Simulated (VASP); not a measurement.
Here is a VASP 6.6.1 calculation.

File INCAR:

```
SYSTEM = BaTiO3
ALGO     = Normal         ! electronic algorithm
EDIFF    = 1E-6           ! SCF threshold, eV
ENCUT    = 520            ! plane-wave cutoff, eV
GGA      = PE             ! functional
ISIF     = 2              ! what is computed and relaxed
ISMEAR   = -1             ! smearing method
LASPH    = .TRUE.         ! aspherical terms in the spheres
LCHARG   = .FALSE.        ! write CHGCAR
LREAL    = .FALSE.        ! projectors in reciprocal space
LWAVE    = .FALSE.        ! write WAVECAR
NBANDS   = 28             ! bands
NELM     = 100            ! most SCF steps
PREC     = Accurate       ! precision mode
SIGMA    = 0.05           ! smearing width, eV
```

Contents of KPOINTS:

```
k-points
0
G
  8 8 8
  0 0 0
```

POSCAR

```
BaTiO3
1.0
    3.9841000000      0.0000000000      0.0000000000
    0.0000000000      2.8370500000      2.7888840000
    0.0000000000     -2.8370500000      2.7888840000
Ba Ti O
1 1 3
Direct
    0.0000000000      0.0000000000      0.0000000000
    0.5000000000      0.5079000000      0.5079000000
    0.0000000000      0.4921000000      0.4921000000
    0.5000000000      0.5025100000      0.9937100000
    0.5000000000      0.9937100000      0.5025100000
```

Potentials or basis: VASP PAW PBE potentials, release 64 (Ba_sv, Ti_sv, O).

The run is started by

```bash
$ cat potpaw_PBE.64/Ba_sv/POTCAR potpaw_PBE.64/Ti_sv/POTCAR potpaw_PBE.64/O/POTCAR > POTCAR
$ mpirun -np 1 vasp_std > vasp.out
```

(1) Estimate the largest force.

(2) Predict the band gap on the k mesh.

(3) Predict the pressure.

Results:

(1) 0.138 eV/Å.

(2) 1.85 eV (least direct gap 1.99 eV).

(3) 7.5 GPa.

Caveat: the cell differs from its parent crystal (zz strain of -2 %); the cell stands under pressure; spin-orbit coupling is left out, which moves the levels of the heavy elements.

Cost: the PBE single point behind this (5 atoms in its input) needed 1.9 min of wall time on one MPI rank of Intel Xeon Platinum 8488C (Sapphire Rapids). The host was shared with other jobs, which can slow a run.
